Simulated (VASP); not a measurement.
# GaSb in VASP: single point with PBE

Aim: the single point of GaSb with PBE.

All numbers are computed with VASP 6.6.1; they aren't measurements. Logs are shortened: lines on timing, memory, paths and dates and some standing lists are left out, and cuts for length are marked.

## Step 1: The cell of the first run

The typed cell holds 6 atoms: a = 4.394 Å, b = 4.394 Å, c = 10.763 Å, α = 90.00°, β = 90.00°, γ = 120.00°.

## Step 2: Single point, PBE

File INCAR:

```
PREC = Accurate ; ENCUT = 500
EDIFF = 1E-6 ; ISMEAR = 0
SIGMA = 0.1 ; LREAL = False
LASPH = True ; NELM = 120
ALGO = Normal ; ISIF = 2
LWAVE = False ; LCHARG = False
GGA = PE ; NBANDS = 36
GGA_COMPAT = False
```

File KPOINTS:

```
regular mesh
0
Gamma
  12 12 4
```

File POSCAR:

```
GaSb
1.0
    4.3940809264      0.0000000000      0.0000000000
   -2.1970404632      3.8053857086      0.0000000000
    0.0000000000      0.0000000000     10.7630473757
Ga Sb
3 3
Direct
    0.0000000000      0.0000000000     -0.0000057563
    0.3333333333      0.6666666667      0.3333275770
    0.6666666667      0.3333333333      0.6666609103
    0.0000000000      0.0000000000      0.2500057563
    0.3333333333      0.6666666667      0.5833390897
    0.6666666667      0.3333333333      0.9166724230
```

Potentials or basis: VASP PAW PBE potentials, release 64 (Ga_d, Sb).

On the command line:

```console
> cat potpaw_PBE.64/Ga_d/POTCAR potpaw_PBE.64/Sb/POTCAR > POTCAR
> mpirun -np 1 vasp_std > vasp.out
```

OUTCAR:

```text
PREC = Accurate
   ENCUT = 500
   EDIFF = 1E-6
   ISMEAR = 0
   LREAL = False
   LASPH = True
   NELM = 120
   ISIF = 2
   GGA = PE

 ion  position               nearest neighbor table
   1  0.000  0.000  1.000-   6 2.69   6 2.69   6 2.69   4 2.69
   2  0.333  0.667  0.333-   4 2.69   4 2.69   4 2.69   5 2.69
   3  0.667  0.333  0.667-   5 2.69   5 2.69   5 2.69   6 2.69
   4  0.000  0.000  0.250-   2 2.69   2 2.69   2 2.69   1 2.69
   5  0.333  0.667  0.583-   3 2.69   3 2.69   3 2.69   2 2.69
   6  0.667  0.333  0.917-   1 2.69   1 2.69   1 2.69   3 2.69

  LATTYP: Found a hexagonal cell.
 ALAT       =     4.3940809264
 C/A-ratio  =     2.4494422283

  Lattice vectors:

 A1 = (   4.3940809264,   0.0000000000,   0.0000000000)
 A2 = (  -2.1970404632,   3.8053857086,   0.0000000000)
 A3 = (   0.0000000000,   0.0000000000,  10.7630473757)

Analysis of symmetry for initial positions (statically):
=====================================================================
 Subroutine PRICEL returns following result:

  LATTYP: Found a trigonal (rhomboedric) cell.
 ALAT       =     4.3940241036
 COS(alpha) =     0.4999870680

  Lattice vectors:

 A1 = (   2.1970404628,   1.2684619031,  -3.5876824593)
 A2 = (   0.0000000002,  -2.5369238059,  -3.5876824582)
 A3 = (  -2.1970404630,   1.2684619027,  -3.5876824582)

   3 primitive cells build up your supercell.

 Routine SETGRP: Setting up the symmetry group for a
 hexagonal supercell.

 Subroutine GETGRP returns: Found  6 space group operations
 (whereof  6 operations were pure point group operations)
 out of a pool of 24 trial point group operations.

The static configuration has the point symmetry C_3v.

Analysis of symmetry for dynamics (positions and initial velocities):
=====================================================================
 Subroutine PRICEL returns following result:

  LATTYP: Found a trigonal (rhomboedric) cell.
 ALAT       =     4.3940241036
 COS(alpha) =     0.4999870680

  Lattice vectors:

 A1 = (   2.1970404628,   1.2684619031,  -3.5876824593)
 A2 = (   0.0000000002,  -2.5369238059,  -3.5876824582)
 A3 = (  -2.1970404630,   1.2684619027,  -3.5876824582)

   3 primitive cells build up your supercell.

 Routine SETGRP: Setting up the symmetry group for a
 hexagonal supercell.

 Subroutine GETGRP returns: Found  6 space group operations
 (whereof  6 operations were pure point group operations)
 out of a pool of 24 trial point group operations.

The dynamic configuration has the point symmetry C_3v.

 Subroutine INISYM returns: Found  6 space group operations
 (whereof  6 operations are pure point group operations),
 and found     3 'primitive' translations

----------------------------------------------------------------------------------------

                                     Primitive cell

  volume of cell :      59.9903

  direct lattice vectors                    reciprocal lattice vectors
     2.197040463  1.268461903 -3.587682459     0.227578876  0.131392726 -0.092910489
     0.000000000 -2.536923806 -3.587682458    -0.000000000 -0.262785451 -0.092910489
    -2.197040463  1.268461903 -3.587682458    -0.227578876  0.131392726 -0.092910489

  length of vectors
     4.394024104  4.394024103  4.394024103     0.278726662  0.278726662  0.278726662

  position of ions in fractional coordinates (direct lattice)
     0.000005756  0.000005756  0.000005756
     0.749994244  0.749994244  0.749994244

  ion indices of the primitive-cell ions
   primitive index   ion index
                 1           1
                 2           4

----------------------------------------------------------------------------------------

 KPOINTS: regular mesh

Automatic generation of k-mesh.
 Grid dimensions read from file:
 generate k-points for:   12   12    4

 Generating k-lattice:

  Cartesian coordinates                     Fractional coordinates (reciprocal lattice)
     0.018964906  0.010949394  0.000000000     0.083333333  0.000000000  0.000000000
     0.000000000  0.021898788  0.000000000     0.000000000  0.083333333  0.000000000
     0.000000000  0.000000000  0.023227622     0.000000000  0.000000000  0.250000000

  Length of vectors
     0.021898788  0.021898788  0.023227622

  Shift w.r.t. Gamma in fractional coordinates (k-lattice)
     0.000000000  0.000000000  0.000000000

 Subroutine IBZKPT returns following result:
 ===========================================

 Found     69 irreducible k-points:

 Following reciprocal coordinates:
            Coordinates               Weight
  0.000000  0.000000  0.000000      1.000000
  0.083333  0.000000  0.000000      6.000000
  0.166667  0.000000  0.000000      6.000000
  0.250000  0.000000  0.000000      6.000000
  0.333333  0.000000  0.000000      6.000000
  0.416667 -0.000000  0.000000      6.000000
[... 16 lines left out ...]
  0.166667  0.000000  0.250000      6.000000
  0.000000  0.166667  0.250000      6.000000
 [... further k-points ...]
   k-points           NKPTS =     69   k-points in BZ     NKDIM =     69   number of bands    NBANDS=     36
   number of dos      NEDOS =    301   number of ions     NIONS =      6
   total plane-waves  NPLWV =  81920
   dimension x,y,z NGX =    32 NGY =   32 NGZ =   80
   dimension x,y,z NGXF=    64 NGYF=   64 NGZF=  160
   ions per type =               3   3
   NGX,Y,Z   is equivalent  to a cutoff of  12.11, 12.11, 12.36 a.u.
   NGXF,Y,Z  is equivalent  to a cutoff of  24.21, 24.21, 24.71 a.u.
 SYSTEM =  unknown system
   PREC   = accura    normal or accurate (medium, high low for compatibility)
   ISTART =      0    job   : 0-new  1-cont  2-samecut
   ICHARG =      2    charge: 1-file 2-atom 10-const
   ISPIN  =      1    spin polarized calculation?
   LNONCOLLINEAR =      F non collinear calculations
   LSORBIT =      F    spin-orbit coupling
   LASPH  =      T    aspherical Exc in radial PAW
   ENCUT  =  500.0 eV  36.75 Ry    6.06 a.u.   8.01  8.01 19.62*2*pi/ulx,y,z
   NELM   =    120;   NELMIN=  2; NELMDL= -5     # of ELM steps
   EDIFF  = 0.1E-05   stopping-criterion for ELM
   LREAL  =      F    real-space projection
   EDIFFG = 0.1E-04   stopping-criterion for IOM
   NSW    =      0    number of steps for IOM
   IBRION =     -1    ionic relax: 0-MD 1-quasi-New 2-CG
   NFREE  =      0    steps in history (QN), initial steepest desc. (CG)
   ISIF   =      2    stress and relaxation
   ISYM   =      2    0-nonsym 1-usesym 2-fastsym
   POTIM  = 0.5000    time-step for ionic-motion
   TEBEG  =    0.0;   TEEND  =   0.0 temperature during run
   PSTRESS=    0.0 pullay stress
   NELECT =      54.0000    total number of electrons
   NUPDOWN=      -1.0000    fix difference up-down
   EMIN   =  10.00;   EMAX   =-10.00  energy-range for DOS
   EFERMI =   0.00;   METHOD = LEGACY
   ISMEAR =     0;   SIGMA  =   0.10  broadening in eV -4-tet -1-fermi 0-gaus
   EFERMI_NEDOS =   21; number of points for ismear=-14 and -15
   IALGO  =     38    algorithm
   IMIX   =      4    mixing-type and parameters
     AMIX     =   0.40;   BMIX     =  1.00
     AMIX_MAG =   1.60;   BMIX_MAG =  1.00
  volume/ion in A,a.u.               =      30.00       202.42
  Fermi-wavevector in a.u.,A,eV,Ry     =   1.095987  2.071115 16.343150  1.201188
  Thomas-Fermi vector in A             =   2.232321
   LORBIT       =      0    0 simple, 1 ext, 2 COOP (PROOUT), +10 PAW based schemes
   GGA     = PE    functional components
   LHFCALC =     F    Hartree Fock is set to
   AEXX    =    0.0000 exact exchange contribution
   IVDW    =     0    specifies the selected vdW correction
   LEPSILON=     F    determine dielectric tensor
   LRPA    =     F    only Hartree local field effects (RPA)
 non-spin polarized calculation
 Gauss-broadening in eV      SIGMA  =   0.10
  energy-cutoff  :      500.00
  volume of cell :      179.97
 maximum number of plane-waves:      4608
   NGX = 17   NGY = 17   NGZ = 39

 number of electron      54.0000010 magnetization

 Free energy of the ion-electron system (eV)
  ---------------------------------------------------
  ext. energy  EPLUGINS =         0.00000000
  ---------------------------------------------------
  free energy    TOTEN  =       -22.11991270 eV

  energy without entropy =      -22.11949962  energy(sigma->0) =      -22.11970616

 E-fermi :   4.4539     XC(G=0):  -8.8869

 val. band max:        4.4029896496   @ k =   0.0000   0.0000   0.0000
 cond. band min:       4.7125888550   @ k =   0.0000   0.0000   0.5000
 fundamental gap:      0.3095992054
 Fermi energy:         4.4538620524

 k-point     1 :       0.0000    0.0000    0.0000
  band No.  band energies     occupation
      1     -10.5614      2.00000
      2     -10.5614      2.00000
      3     -10.5443      2.00000
      4     -10.5443      2.00000
      5     -10.5443      2.00000
      6     -10.5371      2.00000
[... 28 lines left out ...]
     35       8.1503      0.00000
     36       8.1503      0.00000

 k-point     2 :       0.0833    0.0000    0.0000
  band No.  band energies     occupation
      1     -10.5627      2.00000
      2     -10.5624      2.00000
      3     -10.5458      2.00000
      4     -10.5437      2.00000
      5     -10.5435      2.00000
      6     -10.5369      2.00000
[... 28 lines left out ...]
     35       8.1328      0.00000
     36       8.2398      0.00000

 k-point     3 :       0.1667    0.0000    0.0000
  band No.  band energies     occupation
      1     -10.5666      2.00000
      2     -10.5646      2.00000
      3     -10.5500      2.00000
      4     -10.5419      2.00000
      5     -10.5415      2.00000
      6     -10.5355      2.00000
[... 28 lines left out ...]
     35       8.3958      0.00000
     36       8.4777      0.00000
[... 742 lines left out ...]
 k-point    23 :       0.1667    0.0000    0.2500
  band No.  band energies     occupation
      1     -10.5692      2.00000
      2     -10.5598      2.00000
      3     -10.5531      2.00000
      4     -10.5400      2.00000
      5     -10.5399      2.00000
      6     -10.5380      2.00000
[... 28 lines left out ...]
     35       8.4202      0.00000
     36       8.4381      0.00000

 k-point    24 :       0.0000    0.1667    0.2500
  band No.  band energies     occupation
      1     -10.5681      2.00000
      2     -10.5625      2.00000
      3     -10.5508      2.00000
      4     -10.5416      2.00000
      5     -10.5411      2.00000
      6     -10.5358      2.00000
[... 28 lines left out ...]
     35       8.4061      0.00000
     36       8.7638      0.00000

 [... further k-points ...]

------------------------ aborting loop because EDIFF is reached ----------------------------------------

  FORCE on cell =-STRESS in cart. coord.  units (eV):
  Direction    XX          YY          ZZ          XY          YZ          ZX
  --------------------------------------------------------------------------------------
  -------------------------------------------------------------------------------------
  Total        0.0574073      0.0574073      0.0492215      0.0000000      0.0000000      0.0000000
  in kB        0.5110648      0.5110648      0.4381906      0.0000000      0.0000000      0.0000000
  external PRESSURE =       0.4867734 kB  Pullay stress =       0.0000000 kB

 VOLUME and BASIS-vectors are now :
 -----------------------------------------------------------------------------
  energy-cutoff  :      500.00
  volume of cell :      179.97
      direct lattice vectors                 reciprocal lattice vectors
     4.394080926  0.000000000  0.000000000     0.227578876  0.131392726  0.000000000
    -2.197040463  3.805385709  0.000000000     0.000000000  0.262785451  0.000000000
     0.000000000  0.000000000 10.763047376     0.000000000  0.000000000  0.092910489

 POSITION                                       TOTAL-FORCE (eV/Angst)
 -----------------------------------------------------------------------------------
      0.00000      0.00000     10.76299        -0.000000      0.000000      0.000907
     -0.00000      2.53692      3.58762        -0.000000     -0.000000      0.000907
      2.19704      1.26846      7.17530        -0.000000      0.000000      0.000907
      0.00000      0.00000      2.69082         0.000000     -0.000000     -0.000907
     -0.00000      2.53692      6.27851         0.000000     -0.000000     -0.000907
      2.19704      1.26846      9.86619         0.000000     -0.000000     -0.000907
 -----------------------------------------------------------------------------------
    total drift:                               -0.000002      0.000000     -0.000040

  FREE ENERGIE OF THE ION-ELECTRON SYSTEM (eV)
  ---------------------------------------------------
  free  energy   TOTEN  =       -22.1199126970 eV

  energy  without entropy=      -22.1194996226  energy(sigma->0) =      -22.11970616
```

Wall time 6.4 min (1 thread of Oxide Virtual Turin-like, shared host); peak memory 0.47 GiB.

What came out:

```
Free energy            : -22.1199 eV
Pressure               : 0.0 GPa
Band gap on the k mesh : zero (filled and empty bands touch)
```

Caveat: semilocal functionals underestimate gaps, and a narrow one can read as zero; spin-orbit coupling is left out, which moves the levels of the heavy elements.

The gap in the log of VASP goes by the Fermi energy; the results here count the filled bands.